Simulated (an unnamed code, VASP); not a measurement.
Li2O in VASP and in the unnamed code

```
Li O
1.0
     0.00000    2.31291    2.31291
     2.31291    0.00000    2.31291
     2.31291    2.31291    0.00000
Li O
2 1
Direct
  0.19250 0.25000 0.25000
  0.69250 0.75000 0.75000
  0.04989 0.00000 0.00000
```

Change from the starting cell: mode 5 frozen in at -0.133 Å and mode 6 at -0.133 Å (largest displacements).

Alike in both runs: task single point; functional PBE; k mesh 8 × 8 × 8; occupations gaussian, width 0.05 eV; no spin polarisation.

|  | VASP | unnamed code |
| --- | --- | --- |
| version | VASP 6.6.1 | unnamed code |
| potentials or method | VASP PAW PBE potentials, release 64 (Li_sv, O), cutoff 750 eV | scalar-relativistic, plane waves, PAW |
| valence electrons in the cell | 12 | 12 |

```csv
,VASP,unnamed code,unnamed code less VASP
gap on the k mesh at the Fermi level (eV),4.75,4.77,+0.014
least direct gap on the mesh (eV),5.03,5.03,-0.001
pressure (GPa),6.6,6.6,-0.01
"traceless stress, the component that is largest in VASP (GPa)",6.22,5.91,-0.313
rms of the force components (eV/Å),0.990,0.948,-0.0420
```

Atom by atom the forces differ by 0.042 eV/Å (rms over components). With one functional, cell and mesh, what is left measures potentials, basis and numerics.

How long it took:

|  | VASP | unnamed code |
| --- | --- | --- |
| wall time | not given | 2.2 s |
| run on | 1 core | 1 thread |
| processor | Intel Xeon 8259CL | Arm Neoverse V2 |
| launch command | `mpirun -np 1 vasp_std > vasp.out` | `dft run input.yaml --threads 1 --pin off --max-ram 2048MiB --backend cpu --events-out ev --progress --plain --runs-dir out` |

Each run was timed once on a shared host, so it is rough. A time includes anything else that the run computed. The unnamed code was a development build. These times show the scale of the cost.
